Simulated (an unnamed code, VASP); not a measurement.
One calculation of SnSe, two programs

```
CELL_PARAMETERS angstrom
0.00000 2.97886 2.97886
2.97886 0.00000 2.97886
2.97886 2.97886 0.00000
ATOMIC_POSITIONS crystal
Sn 0.00000 0.00000 0.00000
Se 0.50000 0.50000 0.50000
```

Alike in both runs: task single point; functional PBE; k mesh 8 × 8 × 8; occupations gaussian, width 0.02 eV; no spin polarisation.

```csv
,VASP,unnamed code
version,VASP 6.6.1,unnamed code
potentials or method,"VASP PAW PBE potentials, release 64 (Sn_d, Se), cutoff 500 eV","scalar-relativistic, plane waves, PAW"
valence electrons in the cell,20,30
```

```tsv
	VASP	unnamed code	unnamed code less VASP
gap on the k mesh at the Fermi level (eV)	0.71	0.71	-0.001
least direct gap on the mesh (eV)	0.72	0.72	-0.001
pressure (GPa)	2.7	2.7	+0.01
```

VASP's potentials hold 20 valence electrons a cell and the unnamed code's 30, so a difference there can come from the potentials and not from the codes.

Cost of the runs:

|  | VASP | unnamed code |
| --- | --- | --- |
| wall time | not given | 4.1 s |
| run on | 1 core | 1 thread |
| processor | Intel Xeon 6975P-C (Granite Rapids) | not recorded |
| launch command | `mpirun -np 1 vasp_std > vasp.out` | `dft run input.yaml --threads 1 --pin off --max-ram 1331MiB --backend cpu --events-out ev --progress --plain --runs-dir out` |

Each run was timed once on a host shared with other jobs, which can slow it. A time includes anything else that the run computed. The unnamed code was a development build.
